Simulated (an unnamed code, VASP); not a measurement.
One calculation of Ag, two programs

POSCAR

```
Ag
1.0
    2.9036957658      0.0000000000      0.0000000000
   -1.4518478829      2.5146742980      0.0000000000
    0.0000000000      0.0000000000      4.4629755497
Ag
2
Direct
    0.3333333333      0.6666666667      0.2500000000
    0.6666666667      0.3333333333      0.7500000000
```

The input INCAR.step1:

```
ALGO = Normal
EDIFF = 1E-4
ENCUT = 520
GGA = PE
ISMEAR = 0
LASPH = T
LCHARG = F
LREAL = F
LWAVE = T
NBANDS = 18
NELM = 80
PREC = Accurate
SIGMA = 0.15
```

File INCAR.step2:

```
ALGO = Normal
EDIFF = 1E-7
ENCUT = 520
ISIF = 2
ISMEAR = 0
ISTART = 1
LASPH = T
LCHARG = T
LELF = T
LMIXTAU = T
LREAL = F
LVHAR = T
LWAVE = F
METAGGA = R2SCAN
NBANDS = 18
NELM = 80
PREC = Accurate
SIGMA = 0.15
```

KPOINTS

```
k-points
0
Gamma
  24 24 14
```

Input for the unnamed code:

```yaml
crystal:
  lattice:
    - [2.9036957658, 0.0, 0.0]
    - [-1.4518478829, 2.514674298, 0.0]
    - [0.0, 0.0, 4.4629755497]
  atoms:
    - { symbol: Ag, position: [0.3333333333, 0.6666666667, 0.25] }
    - { symbol: Ag, position: [0.6666666667, 0.3333333333, 0.75] }
basis:
  ecutwfc: 500
kpoints:
  mp_grid: { grid: [24, 24, 14] }
hamiltonian:
  xc: r2scan
scf:
  occupations: { method: gaussian, width: 0.15 }
output:
  forces: true
  stress: true
  eigenvalues: true
```

Change from the starting cell: strain -0.0600 x Voigt [0, 0, 1, 0, 0, 0], atoms carried along.

Alike in both runs: task single point; functional r2SCAN; k mesh 24 × 24 × 14; occupations gaussian, width 0.15 eV; no spin polarisation.

|  | VASP | unnamed code |
| --- | --- | --- |
| version | VASP 6.6.1 | unnamed code |
| potentials or method | VASP PAW PBE potentials, release 64 (Ag) | scalar-relativistic, plane waves, PAW |
| plane-wave cutoff (eV) | 520 | 500 |
| valence electrons in the cell | 22 | 38 |

```tsv
	VASP	unnamed code	unnamed code less VASP
gap on the k mesh at the Fermi level (eV)	none	none	-
pressure (GPa)	8.3	8.1	-0.25
traceless stress, the component that is largest in VASP (GPa)	5.36	5.26	-0.096
```

VASP's potentials were made for PBE, not for r2SCAN. A gap of «none» marks a metal or a gap that the smearing closes. VASP's potentials hold 22 valence electrons a cell and the unnamed code's 38, so a difference there can come from the potentials and not from the codes.

Cost of the runs:

|  | unnamed code | VASP |
| --- | --- | --- |
| wall time | 22 s | not given |
| run on | 1 thread | 1 core |
| processor | Intel Xeon Platinum 8488C (Sapphire Rapids) | Intel Xeon Platinum 8375C (Ice Lake) |
| launch command | `dft run input.yaml --threads 1 --pin off --max-ram 2560MiB --backend cpu --events-out ev --progress --plain --runs-dir out` | `mpirun -np 1 vasp_std > vasp.out` |

Each time is that of a single run on a shared host, so it is rough. A run may also have computed things that aren't shown. The unnamed code was a development build. These times show the scale of the cost.
